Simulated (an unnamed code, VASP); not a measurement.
**SiC in VASP and in the unnamed code**

POSCAR

```
SiC
1.0
    0.0244575000      2.1740000000      2.1740000000
    2.1984575000      0.0000000000      2.1984575000
    2.1740000000      2.1740000000      0.0244575000
Si C
1 1
Direct
    0.0000000000      0.0000000000      0.0000000000
    0.7500000000      0.7500000000      0.7500000000
```

File INCAR.step1:

```
PREC = Accurate ; ENCUT = 520
ISMEAR = 0 ; SIGMA = 0.05
LREAL = F ; LASPH = T
NELM = 80 ; NBANDS = 11
GGA = PE ; ALGO = Normal
EDIFF = 1E-4 ; LWAVE = T
LCHARG = F
```

File INCAR.step2:

```
PREC = Accurate ; ENCUT = 520
EDIFF = 1E-7 ; ISMEAR = 0
SIGMA = 0.05 ; LREAL = F
LASPH = T ; NELM = 80
ALGO = Normal ; ISIF = 2
LWAVE = F ; LCHARG = F
METAGGA = R2SCAN ; LMIXTAU = T
NBANDS = 11 ; ISTART = 1
```

The input KPOINTS:

```
Automatic mesh
0
Gamma
  12 12 12
```

Input for the unnamed code:

```yaml
crystal:
  lattice:
    - [0.0244575, 2.174, 2.174]
    - [2.1984575, 0.0, 2.1984575]
    - [2.174, 2.174, 0.0244575]
  atoms:
    - { symbol: Si, position: [0.0, 0.0, 0.0] }
    - { symbol: C, position: [0.75, 0.75, 0.75] }
basis:
  ecutwfc: 500
kpoints:
  mp_grid: { grid: [12, 12, 12] }
hamiltonian:
  xc: r2scan
scf:
  occupations: { method: gaussian, width: 0.05 }
output:
  forces: true
  stress: true
  eigenvalues: true
```

Change from the starting cell: strain +0.0225 x Voigt [0, 0, 0, 0, 1, 0], atoms carried along.

Alike in both runs: task single point; functional r2SCAN; k mesh 12 × 12 × 12; occupations gaussian, width 0.05 eV; no spin polarisation.

|  | VASP | unnamed code |
| --- | --- | --- |
| version | VASP 6.6.1 | unnamed code |
| potentials or method | VASP PAW PBE potentials, release 64 (Si, C) | scalar-relativistic, plane waves, PAW |
| plane-wave cutoff (eV) | 520 | 500 |
| valence electrons in the cell | 8 | 8 |

|  | VASP | unnamed code | unnamed code less VASP |
| --- | --- | --- | --- |
| gap on the k mesh at the Fermi level (eV) | 1.63 | 1.62 | -0.010 |
| least direct gap on the mesh (eV) | 4.86 | 4.85 | -0.012 |
| pressure (GPa) | 1.3 | 1.5 | +0.19 |
| traceless stress, the component that is largest in VASP (GPa) | -6.52 | -6.50 | +0.027 |
| rms of the force components (eV/Å) | 0.103 | 0.104 | +0.0009 |

VASP's potentials were made for PBE, not for r2SCAN. Atom by atom the forces differ by 0.001 eV/Å (rms over components).

How long it took:

- unnamed code: 4.8 s of wall time on 1 thread of an Intel Xeon 6975P-C (Granite Rapids), started by `dft run input.yaml --threads 1 --pin off --max-ram 2560MiB --backend cpu --events-out ev --progress --plain --runs-dir out`.

Each run was timed once on a shared host, so it is rough. A time includes anything else that the run computed. The unnamed code was a development build.
